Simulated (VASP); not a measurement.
# Ag in VASP: relaxation of the atoms with LDA

Aim: the relaxation of the atoms of Ag with LDA.

Program: VASP 6.6.1. These are calculated values, not measurements. Logs are shortened: lines on timing, memory, paths and dates and some standing lists are left out, and cuts for length are marked.

### Step 1. The cell of the first run

The cell holds a slab with vacuum, 2 atoms: a = 2.829 Å, b = 4.001 Å, c = 17.415 Å, α = 90.00°, β = 90.00°, γ = 90.00°.

### Step 2. Relaxation of the atoms, LDA

File INCAR:

```
PREC = Accurate
ENCUT = 520
EDIFF = 1E-7
ISMEAR = -1
SIGMA = 0.1
LREAL = False
LASPH = True
NELM = 100
ALGO = Normal
ISIF = 2
LWAVE = False
LCHARG = False
LDIPOL = True
IDIPOL = 3
DIPOL = 0.5 0.5 0.500
GGA = CA
IBRION = 2
NSW = 60
EDIFFG = -0.01
```

File KPOINTS:

```
Automatic mesh
0
Gamma
  12 8 1
```

File POSCAR:

```
Ag
1.0
    2.8289222033      0.0000000000      0.0000000000
    0.0000000000      4.0007001469      0.0000000000
    0.0000000000      0.0000000000     17.4145000000
Ag
2
Direct
    0.2500000000      0.2500000000      0.4593884090
    0.7500000000      0.7500000000      0.5406115910
```

Potentials or basis: VASP PAW LDA potentials, release 64 (Ag).

Started as:

```console
cat potpaw_LDA.64/Ag/POTCAR > POTCAR
mpirun -np 1 vasp_std > vasp.out
```

OUTCAR:

```text
PREC = Accurate
   ENCUT = 520
   EDIFF = 1E-7
   ISMEAR = -1
   LREAL = False
   LASPH = True
   NELM = 100
   ISIF = 2
   GGA = CA
   IBRION = 2
   NSW = 60
   EDIFFG = -0.01

 ion  position               nearest neighbor table
   1  0.250  0.250  0.459-   2 2.83   2 2.83   2 2.83   2 2.83
   2  0.750  0.750  0.541-   1 2.83   1 2.83   1 2.83   1 2.83

  LATTYP: Found a simple orthorhombic cell.
 ALAT       =     2.8289222033
 B/A-ratio  =     1.4142135624
 C/A-ratio  =     6.1558780159

  Lattice vectors:

 A1 = (   2.8289222033,   0.0000000000,   0.0000000000)
 A2 = (   0.0000000000,   4.0007001469,   0.0000000000)
 A3 = (   0.0000000000,   0.0000000000,  17.4145000000)

Analysis of symmetry for initial positions (statically):
=====================================================================
 Subroutine PRICEL returns:
 Original cell was already a primitive cell.

 Routine SETGRP: Setting up the symmetry group for a
 simple orthorhombic supercell.

 Subroutine GETGRP returns: Found  8 space group operations
 (whereof  2 operations were pure point group operations)
 out of a pool of  8 trial point group operations.

The static configuration has the point symmetry S_2 .
 The point group associated with its full space group is D_2h.

Analysis of symmetry for dynamics (positions and initial velocities):
=====================================================================
 Subroutine PRICEL returns:
 Original cell was already a primitive cell.

 Routine SETGRP: Setting up the symmetry group for a
 simple orthorhombic supercell.

 Subroutine GETGRP returns: Found  8 space group operations
 (whereof  2 operations were pure point group operations)
 out of a pool of  8 trial point group operations.

The dynamic configuration has the point symmetry S_2 .
 The point group associated with its full space group is D_2h.

 Subroutine INISYM returns: Found  8 space group operations
 (whereof  2 operations are pure point group operations),
 and found     1 'primitive' translations

----------------------------------------------------------------------------------------

                                     Primitive cell

  volume of cell :     197.0916

  direct lattice vectors                    reciprocal lattice vectors
     2.828922203  0.000000000  0.000000000     0.353491517  0.000000000  0.000000000
[... 118 lines left out ...]
 non-spin polarized calculation
  energy-cutoff  :      520.00
  volume of cell :      197.09
 maximum number of plane-waves:      5342
 NGX is ok and might be reduce to    24

--------------------------------------- Ionic step        1  -------------------------------------------

 number of electron      21.9999995 magnetization

 Free energy of the ion-electron system (eV)
  ---------------------------------------------------
  ext. energy  EPLUGINS =         0.00000000
  ---------------------------------------------------
  free energy    TOTEN  =        -5.60465592 eV

  energy without entropy =       -5.57535959  energy(sigma->0) =       -5.59000775

------------------------ aborting loop because EDIFF is reached ----------------------------------------

  FORCE on cell =-STRESS in cart. coord.  units (eV):
  Direction    XX          YY          ZZ          XY          YZ          ZX
  --------------------------------------------------------------------------------------
  -------------------------------------------------------------------------------------
  Total       -2.6822866     -2.4410230     -1.2449985     -0.0000000      0.0000000      0.0000000
  in kB      -21.8045812    -19.8433245    -10.1207193     -0.0000000      0.0000000      0.0000000
  external PRESSURE =     -17.2562083 kB  Pullay stress =       0.0000000 kB
[... 161 lines left out ...]
  FREE ENERGIE OF THE ION-ELECTRON SYSTEM (eV)
  ---------------------------------------------------
  free  energy   TOTEN  =        -5.8099241295 eV

  energy  without entropy=       -5.7935751278  energy(sigma->0) =       -5.80174963

 dipolmoment           0.000000      0.000000     -0.000000 electrons x Angstroem

--------------------------------------- Ionic step        6  -------------------------------------------

 number of electron      21.9999997 magnetization

 dipolmoment           0.000000      0.000000      0.000000 electrons x Angstroem

 Free energy of the ion-electron system (eV)
  ---------------------------------------------------
  ext. energy  EPLUGINS =         0.00000000
  ---------------------------------------------------
  free energy    TOTEN  =        -5.81112661 eV

  energy without entropy =       -5.79438004  energy(sigma->0) =       -5.80275333

 E-fermi :  -2.2189     XC(G=0):  -3.1075

 val. band max:       -2.3784060145   @ k =   0.0000   0.0000   0.0000
 cond. band min:      -2.2042853615   @ k =   0.0000   0.1250   0.0000
 fundamental gap:      0.1741206530
 Fermi energy:        -2.2189005131

 k-point     1 :       0.0000    0.0000    0.0000
  band No.  band energies     occupation
      1      -8.5164      2.00000
      2      -8.5029      2.00000
      3      -7.0139      2.00000
      4      -6.8323      2.00000
      5      -6.5509      2.00000
      6      -6.3405      2.00000
      7      -6.2204      2.00000
      8      -5.7436      2.00000
      9      -5.7094      2.00000
     10      -5.6195      2.00000
     11      -4.5225      2.00000
     12      -2.3784      1.66265
     13       1.3344      0.00000
     14       2.0841      0.00000
[... 401 lines left out ...]
      2      -7.7001      2.00000
      3      -7.3466      2.00000
      4      -7.1629      2.00000
      5      -6.4433      2.00000
      6      -6.3274      2.00000
      7      -6.0096      2.00000
      8      -5.9144      2.00000
      9      -5.4684      2.00000
     10      -5.3099      2.00000
     11      -4.4147      2.00000
     12      -1.9009      0.07984
     13       0.0143      0.00000
     14       2.1336      0.00000
     15       3.5542      0.00000

 [... further k-points ...]

------------------------ aborting loop because EDIFF is reached ----------------------------------------

 vacuum level on the upper side and lower side of the slab       (xc-potential included)        -0.103        -0.103

  FORCE on cell =-STRESS in cart. coord.  units (eV):
  Direction    XX          YY          ZZ          XY          YZ          ZX
  --------------------------------------------------------------------------------------
  -------------------------------------------------------------------------------------
  Total       -0.4999239      1.2792324     -0.0154055     -0.0000000      0.0000000      0.0000000
  in kB       -4.0639320     10.3990106     -0.1252326     -0.0000000      0.0000000      0.0000000
  external PRESSURE =       2.0699487 kB  Pullay stress =       0.0000000 kB
[... 17 lines left out ...]
  FREE ENERGIE OF THE ION-ELECTRON SYSTEM (eV)
  ---------------------------------------------------
  free  energy   TOTEN  =        -5.8111266133 eV

  energy  without entropy=       -5.7943800401  energy(sigma->0) =       -5.80275333

 reached required accuracy - stopping structural energy minimisation

 vacuum level on the upper side and lower side of the slab         2.086         2.086
```

CONTCAR:

```text
Ag
   1.00000000000000
     2.8289222032999999    0.0000000000000000    0.0000000000000000
     0.0000000000000000    4.0007001468999999    0.0000000000000000
     0.0000000000000000    0.0000000000000000   17.4145000000000003
  Ag
     2
Direct
     0.2500000000000000    0.2500000000000000    0.4724228005783403
     0.7500000000000000    0.7500000000000000    0.5275771994216598

  0.00000000E+00  0.00000000E+00  0.00000000E+00
  0.00000000E+00  0.00000000E+00  0.00000000E+00
```

It took 15 min on 1 thread of Intel Xeon (Emerald Rapids), shared host; peak memory 0.29 GiB.

What came out:

- Free energy: -5.8111 eV
- Energy gained by relaxing: 103.2 meV/atom
- Ionic steps: 6
- Band gap on the k mesh: zero (bands 11 and 12 overlap by 4.07 eV)

Step by step:
```csv
step,energy change (eV),largest force (eV/Å),pressure (GPa)
1,0.0000,0.8687,-1.73
2,-0.0672,0.7322,-1.44
3,-0.1921,0.2450,-0.37
4,-0.0802,0.5639,2.20
5,-0.2053,0.0694,0.38
6,-0.2065,0.0018,0.21
```

Final structure:
```xyz
2
Lattice="2.8289 0.0000 0.0000 0.0000 4.0007 0.0000 0.0000 0.0000 17.4145" Properties=species:S:1:pos:R:3 pbc="T T T"
Ag    0.7072    1.0002    8.2270
Ag    2.1217    3.0005    9.1875
```

Levels at points of the mesh, in eV from the Fermi level:
```csv
k point,band 7,band 8,band 9,band 10,band 11,band 12,band 13,band 14,band 15
"(0.00, 0.00, 0.00)",-4.00,-3.52,-3.49,-3.40,-2.30,-0.16,3.55,4.30,4.70
"(0.50, 0.00, 0.00)",-3.22,-3.22,-2.86,-2.86,0.91,0.91,5.13,5.13,8.30
"(0.00, 0.50, 0.00)",-3.27,-3.27,-2.78,-2.78,-2.07,-2.07,2.51,2.51,6.03
"(0.50, 0.50, 0.00)",-3.77,-3.77,-2.69,-2.69,2.01,2.01,5.15,5.15,7.38
```

The gap in the log of VASP goes by the Fermi energy; the results here count the filled bands.